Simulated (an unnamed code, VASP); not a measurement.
HfO2 in VASP and in the unnamed code

Contents of POSCAR:

```
HfO2
1.0
    0.0000000000      2.4659319631      2.6556190372
    2.4659319631      0.0000000000      2.6556190372
    2.4659319631      2.4659319631      0.0000000000
Hf O
1 2
Direct
    0.0000000000      0.0000000000      0.0000000000
    0.2500000000      0.2500000000      0.2500000000
    0.7500000000      0.7500000000      0.7500000000
```

File INCAR.step1:

```
SYSTEM = HfO2
ALGO = Normal
EDIFF = 1E-4
ENCUT = 520
GGA = PE
ISMEAR = 0
LASPH = .True.
LCHARG = .False.
LREAL = .False.
LWAVE = .True.
NBANDS = 18
NELM = 60
PREC = Accurate
SIGMA = 0.05
```

The input INCAR.step2:

```
SYSTEM = HfO2
ALGO = Normal
EDIFF = 1E-6
ENCUT = 520
ISIF = 2
ISMEAR = 0
ISTART = 1
LASPH = .True.
LCHARG = .False.
LMIXTAU = .True.
LREAL = .False.
LWAVE = .False.
METAGGA = R2SCAN
NBANDS = 18
NELM = 60
PREC = Accurate
SIGMA = 0.05
```

KPOINTS

```
k-points
0
Gamma
  8 8 8
  0 0 0
```

Input for the unnamed code:

```yaml
crystal:
  lattice:
    - [0.0, 2.4659319631, 2.6556190372]
    - [2.4659319631, 0.0, 2.6556190372]
    - [2.4659319631, 2.4659319631, 0.0]
  atoms:
    - { symbol: Hf, position: [0.0, 0.0, 0.0] }
    - { symbol: O, position: [0.25, 0.25, 0.25] }
    - { symbol: O, position: [0.75, 0.75, 0.75] }
basis:
  ecutwfc: 500
kpoints:
  mp_grid: { grid: [8, 8, 8] }
hamiltonian:
  xc: r2scan
scf:
  occupations: { method: gaussian, width: 0.05 }
output:
  forces: true
  stress: true
  eigenvalues: true
```

Change from the starting cell: strain -0.025 along x and y, +0.050 along z, atoms carried along.

Alike in both runs: task single point; functional r2SCAN; k mesh 8 × 8 × 8; occupations gaussian, width 0.05 eV; no spin polarisation.

|  | VASP | unnamed code |
| --- | --- | --- |
| version | VASP 6.6.1 | unnamed code |
| potentials or method | VASP PAW PBE potentials, release 64 (Hf_pv, O) | scalar-relativistic, plane waves, PAW |
| plane-wave cutoff (eV) | 520 | 500 |
| valence electrons in the cell | 22 | 38 |

|  | VASP | unnamed code | unnamed code less VASP |
| --- | --- | --- | --- |
| gap on the k mesh at the Fermi level (eV) | 3.43 | 3.43 | -0.002 |
| least direct gap on the mesh (eV) | 3.74 | 3.74 | -0.004 |
| pressure (GPa) | -3.2 | 0.7 | +3.96 |
| traceless stress, the component that is largest in VASP (GPa) | -25.17 | -24.74 | +0.428 |

VASP's potentials were made for PBE, not for r2SCAN. One of these differences is far larger than is usual between the two programs; its cause wasn't traced. VASP's potentials hold 22 valence electrons a cell and the unnamed code's 38, so a difference there can come from the potentials and not from the codes.

Spin-orbit coupling is off throughout.

How long it took:

|  | VASP | unnamed code |
| --- | --- | --- |
| wall time | not given | 3.4 s |
| run on | 1 core | 2 threads |
| processor | Intel Xeon Platinum 8488C (Sapphire Rapids) | virtual AMD Turin (Zen 5) |
| launch command | `mpirun -np 1 vasp_std > vasp.out` | `dft run input.yaml --threads 2 --pin off --max-ram 5120MiB --backend cpu --events-out ev --progress --plain --runs-dir out` |

Each run was timed once on a host shared with other jobs, which can slow it. A run may also have computed things that aren't shown. The unnamed code was a development build.
